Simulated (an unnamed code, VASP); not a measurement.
One calculation of Ge, two programs

```
Ge
1.0
     3.89500    0.00000    0.00000
    -1.94750    3.37317    0.00000
     0.00000    0.00000   28.00000
Ge
2
Direct
  0.33333 0.66667 0.51275
  0.66667 0.33333 0.48725
```

Alike in both runs: task single point; functional LDA; k mesh 12 × 12 × 1; occupations gaussian, width 0.1 eV; no spin polarisation.

|  | VASP | unnamed code |
| --- | --- | --- |
| version | VASP 6.6.1 | unnamed code |
| potentials or method | VASP PAW LDA potentials, release 64 (Ge_d), cutoff 520 eV | scalar-relativistic, plane waves, PAW |
| valence electrons in the cell | 28 | 28 |

|  | VASP | unnamed code | unnamed code less VASP |
| --- | --- | --- | --- |
| gap on the k mesh at the Fermi level (eV) | none | none | - |
| rms of the force components (eV/Å) | 0.116 | 0.125 | +0.0088 |
| work function, face that differs most (eV) | 4.70 | 4.69 | -0.008 |

LDA's correlation is that of Perdew and Zunger in VASP and of Perdew and Wang (1992) in the unnamed code. Atom by atom the forces differ by 0.009 eV/Å (rms over components). A gap of «none» marks a metal or a gap that the smearing closes.

Time and hardware:

|  | VASP | unnamed code |
| --- | --- | --- |
| wall time | not given | 5.9 s |
| run on | 1 core | 1 thread |
| processor | Intel Xeon 6975P-C | Arm Neoverse V2 |
| launch command | `mpirun -np 1 vasp_std > vasp.out` | `dft run input.yaml --threads 1 --pin off --max-ram 3072MiB --backend cpu --events-out ev --progress --plain --runs-dir out` |

Each time is that of a single run on a shared host, so it is rough. A time includes anything else that the run computed. The unnamed code was a development build.
